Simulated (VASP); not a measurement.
A run of VASP 6.6.1 is set up as follows.

File INCAR:

```
PREC = Accurate
ENCUT = 700
EDIFF = 1E-6
ISMEAR = 0
SIGMA = 0.02
LREAL = F
LASPH = T
NELM = 200
ALGO = Normal
ISIF = 2
LWAVE = F
LCHARG = T
LMAXMIX = 4
LDAU = T
LDAUTYPE = 2
LDAUL = 2 -1
LDAUU = 3.32 0
LDAUJ = 0 0
LDAUPRINT = 1
GGA = PE
LELF = T
LVHAR = T
NBANDS = 18
GGA_COMPAT = F
```

File KPOINTS:

```
Automatic mesh
0
Gamma
  14 14 14
```

File POSCAR:

```
CoO
1.0
    0.0000000000      2.3192549574      2.3192549574
    2.3192549574      0.0000000000      2.3192549574
    2.3192549574      2.3192549574      0.0000000000
Co O
1 1
Direct
    0.0000000000      0.0000000000      0.0000000000
    0.2500000000      0.2500000000      0.2500000000
```

Potentials or basis: VASP PAW PBE potentials, release 64 (Co_sv, O).

Command:

```bash
$ cat potpaw_PBE.64/Co_sv/POTCAR potpaw_PBE.64/O/POTCAR > POTCAR
$ mpirun -np 1 vasp_std > vasp.out
```

Problem. Estimate the band gap on the k mesh.

Solution. Zero (an odd number of electrons rules out a gap without spin polarisation).

Problem. Estimate the pressure.

Solution. -22.2 GPa.

Eigenvalues of the final occupation matrices:
```
    site  spin  trace               eigenvalues
site 1 d     1   3.41  0.55 0.55 0.55 0.88 0.88
site 1 d     2   3.41  0.55 0.55 0.55 0.88 0.88
```

Caveat: the cell stands under tension; an odd number of electrons without spin polarisation forces a metal; a magnetic or distorted state may lie lower; the run has no spin polarisation; U without spin polarisation on a metal has little footing. Spin polarisation is off, so any magnetic state and its effect on volume and gap are missing.

The PBE+U single point behind this (2 atoms in its input) needed 43 s of wall time on one MPI rank of AMD EPYC 9R45 (Zen 5). The host was shared with other jobs, which can slow a run.
